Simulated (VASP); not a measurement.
A run of VASP 6.6.1:

Contents of INCAR:

```
PREC = Accurate
ENCUT = 500
EDIFF = 1E-7
ISMEAR = 0
SIGMA = 0.01
LREAL = False
LASPH = True
NELM = 120
ALGO = Normal
ISIF = 8
LWAVE = False
LCHARG = False
GGA = CA
IBRION = 2
NSW = 60
EDIFFG = -0.03
GGA_COMPAT = False
NELMIN = 4
```

KPOINTS

```
regular mesh
0
Gamma
  6 6 6
```

POSCAR

```
CdS
1.0
    0.0000000000      2.9165000000      2.9165000000
    2.9165000000      0.0000000000      2.9165000000
    2.9165000000      2.9165000000      0.0000000000
Cd S
1 1
Direct
    0.0000000000      0.0000000000      0.0000000000
    0.2500000000      0.2500000000      0.2500000000
```

Potentials or basis: VASP PAW LDA potentials, release 64 (Cd, S).

Command:

```sh
$ cat potpaw_LDA.64/Cd/POTCAR potpaw_LDA.64/S/POTCAR > POTCAR
$ mpirun -np 1 vasp_std > vasp.out
```

Hardware: 1 thread of Intel Xeon 8481C (shared host).

Q: How long does it take, and how much memory?

A: Wall time 21 s on 1 thread of Intel Xeon 8481C (shared host), peak memory 0.15 GiB. Counts: scf iterations 31, k points 16, ion steps 3.
